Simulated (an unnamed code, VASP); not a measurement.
## One calculation of Be2SbP3, two programs

```
Be Sb P
1.0
     5.40951   -0.81122   -0.80816
    -2.74547    6.47527    0.39037
    -1.80546   -1.55831    6.83941
Be Sb P
4 2 6
Direct
  0.77979 0.07444 0.16482
  0.77890 0.07380 0.66441
  0.27009 0.87646 0.35816
  0.27040 0.87687 0.85847
  0.84854 0.58880 0.94961
  0.84883 0.58862 0.44971
  0.08984 0.22081 0.01743
  0.08950 0.22082 0.51733
  0.62984 0.83879 0.35421
  0.62978 0.83904 0.85439
  0.38262 0.08950 0.15587
  0.38186 0.08919 0.65558
```

Change from the starting cell: the structure that the rattled cell fell into.

Alike in both runs: functional PBE; k mesh 4 × 4 × 2; occupations gaussian, width 0.1 eV; no spin polarisation.

The unnamed code relaxed the structure, and its values are those at the end. VASP's run is a single point on that final structure, the one shown.

|  | VASP | unnamed code |
| --- | --- | --- |
| version | VASP 6.6.1 | unnamed code |
| potentials or method | VASP PAW PBE potentials, release 64 (Be, Sb, P) | scalar-relativistic, plane waves, PAW |
| plane-wave cutoff (eV) | 520 | 420 |
| valence electrons in the cell | 48 | 68 |

VASP gave:

| Item | Value |
| --- | --- |
| gap on the k mesh at the Fermi level (eV) | none |
| pressure (GPa) | -0.1 |
| rms of the force components (eV/Å) | 0.025 |

Task: What did the unnamed code give for the same quantities?

Result: gap on the k mesh at the Fermi level (eV): none; pressure (GPa): -0.1; rms of the force components (eV/Å): 0.014.

A gap of «none» marks a metal or a gap that the smearing closes. With one functional, cell and mesh, what is left measures potentials, basis and numerics. VASP's potentials hold 48 valence electrons a cell and the unnamed code's 68, so a difference there can come from the potentials and not from the codes.

The k mesh is coarse, so the values compare programs but aren't converged. Neither program's run includes spin-orbit coupling.

Time and hardware:

- unnamed code: 6.9 min of wall time on 1 thread of an Intel Xeon 6975P-C (Granite Rapids), started by `dft run input.yaml --threads 1 --pin off --max-ram 2560MiB --backend cpu --events-out ev --progress --plain --runs-dir out`.

Each run was timed once on a shared host, so it is rough. The unnamed code's time covers its whole relaxation, of 44 steps. The unnamed code was a development build. These times show the scale of the cost.
